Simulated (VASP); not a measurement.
Input of a VASP 6.6.1 run:

Contents of INCAR:

```
PREC     = Accurate       # precision mode
ENCUT    = 520            # plane-wave cutoff, eV
EDIFF    = 1E-6           # SCF threshold, eV
ISMEAR   = 0              # smearing method
SIGMA    = 0.2            # smearing width, eV
LREAL    = F              # projectors in reciprocal space
LASPH    = T              # aspherical terms in the spheres
NELM     = 60             # most SCF steps
ALGO     = Normal         # electronic algorithm
ISIF     = 2              # what is computed and relaxed
LWAVE    = F              # write WAVECAR
LCHARG   = F              # write CHGCAR
GGA      = PE             # functional
NBANDS   = 28             # bands
```

File KPOINTS:

```
regular mesh
0
Gamma
  6 4 4
```

POSCAR

```
LiYP
1.0
   -4.2771070458      0.0000000000      0.0000000000
    0.0000000000      0.0000000000     -5.2745929255
    0.0000000000     -7.4081667127      0.0000000000
Li Y P
2 2 2
Direct
    1.0000000000      0.5000000000      0.6666666667
    0.5000000000      0.5000000000      0.1666666667
    0.5000000000      0.0000000000      0.8333333333
    1.0000000000      0.0000000000      0.3333333333
    0.5000000000      0.5000000000      0.8333333333
    1.0000000000      0.5000000000      0.3333333333
```

Potentials or basis: VASP PAW PBE potentials, release 64 (Li_sv, Y_sv, P).

Command:

```bash
$ cat potpaw_PBE.64/Li_sv/POTCAR potpaw_PBE.64/Y_sv/POTCAR potpaw_PBE.64/P/POTCAR > POTCAR
$ mpirun -np 1 vasp_std > vasp.out
```

(1) Estimate the band gap on the k mesh.

Results:

(1) zero (band 19 reaches 2.72 eV, above the bottom of band 20 at 1.10 eV).

Timing: the PBE single point behind this (6 atoms in its input) took 3.8 min on one MPI rank of Intel Xeon Platinum 8375C (Ice Lake). The host was shared, so the time is rough.
